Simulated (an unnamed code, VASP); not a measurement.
## One calculation of Sc7W, two programs

File POSCAR:

```
Sc7W
1.0
    6.4481265119      0.0000000000      0.0000000000
   -3.2240632559      5.5842413661      0.0000000000
    0.0000000000      0.0000000000      4.9904947107
Sc W
7 1
Direct
    0.0034357133      0.5017178566      0.5000000000
    0.4982821434      0.5017178566      0.5000000000
    0.4982821434      0.9965642867      0.5000000000
    0.1592805551      0.3185611102      0.0000000000
    0.1592805551      0.8407194449      0.0000000000
    0.6814388898      0.8407194449      0.0000000000
    0.6666666667      0.3333333333      0.0000000000
    0.0000000000      0.0000000000      0.5000000000
```

INCAR.step1

```
PREC = Accurate
ENCUT = 550
ISMEAR = 0
SIGMA = 0.1
LREAL = F
LASPH = T
NELM = 120
NBANDS = 56
GGA = PE
ALGO = Normal
EDIFF = 1E-5
LWAVE = T
LCHARG = F
GGA_COMPAT = F
```

File INCAR.step2:

```
PREC = Accurate
ENCUT = 550
EDIFF = 1E-6
ISMEAR = 0
SIGMA = 0.1
LREAL = F
LASPH = T
NELM = 120
ALGO = Normal
ISIF = 2
LWAVE = F
LCHARG = F
METAGGA = R2SCAN
LMIXTAU = T
NBANDS = 56
ISTART = 1
GGA_COMPAT = F
```

Contents of KPOINTS:

```
Automatic mesh
0
Gamma
  6 6 6
```

Input for the unnamed code:

```yaml
crystal:
  lattice:
    - [6.4481265119, 0.0, 0.0]
    - [-3.2240632559, 5.5842413661, 0.0]
    - [0.0, 0.0, 4.9904947107]
  atoms:
    - { symbol: Sc, position: [0.0034357133, 0.5017178566, 0.5] }
    - { symbol: Sc, position: [0.4982821434, 0.5017178566, 0.5] }
    - { symbol: Sc, position: [0.4982821434, 0.9965642867, 0.5] }
    - { symbol: Sc, position: [0.1592805551, 0.3185611102, 0.0] }
    - { symbol: Sc, position: [0.1592805551, 0.8407194449, 0.0] }
    - { symbol: Sc, position: [0.6814388898, 0.8407194449, 0.0] }
    - { symbol: Sc, position: [0.6666666667, 0.3333333333, 0.0] }
    - { symbol: W, position: [0.0, 0.0, 0.5] }
basis:
  ecutwfc: 500
kpoints:
  mp_grid: { grid: [6, 6, 6] }
hamiltonian:
  xc: r2scan
scf:
  occupations: { method: gaussian, width: 0.1 }
output:
  forces: true
  stress: true
  eigenvalues: true
```

Alike in both runs: task single point; functional r2SCAN; k mesh 6 × 6 × 6; occupations gaussian, width 0.1 eV; no spin polarisation.

```csv
,VASP,unnamed code
version,VASP 6.6.1,unnamed code
potentials or method,"VASP PAW PBE potentials, release 64 (Sc_sv, W_sv)","scalar-relativistic, plane waves, PAW"
plane-wave cutoff (eV),550,500
valence electrons in the cell,91,91
```

|  | VASP | unnamed code | unnamed code less VASP |
| --- | --- | --- | --- |
| gap on the k mesh at the Fermi level (eV) | none | none | - |
| pressure (GPa) | 0.4 | 0.2 | -0.28 |
| traceless stress, the component that is largest in VASP (GPa) | -0.11 | -0.12 | -0.009 |
| rms of the force components (eV/Å) | 0.012 | 0.014 | +0.0019 |

VASP's potentials were made for PBE, not for r2SCAN. Atom by atom the forces differ by 0.003 eV/Å (rms over components). A gap of «none» marks a metal or a gap that the smearing closes.

Spin-orbit coupling is off throughout.

Run times:

|  | unnamed code | VASP |
| --- | --- | --- |
| wall time | 26 s | not given |
| run on | 1 thread | 1 core |
| processor | Intel Xeon 6975P-C (Granite Rapids) | AMD EPYC 7R13 |
| launch command | `dft run input.yaml --threads 1 --pin off --max-ram 2560MiB --backend cpu --events-out ev --progress --plain --runs-dir out` | `mpirun -np 1 vasp_std > vasp.out` |

Each time is that of a single run on a host shared with other jobs, which can slow it. A run may also have computed things that aren't shown. The unnamed code was a development build. These times show the scale of the cost.
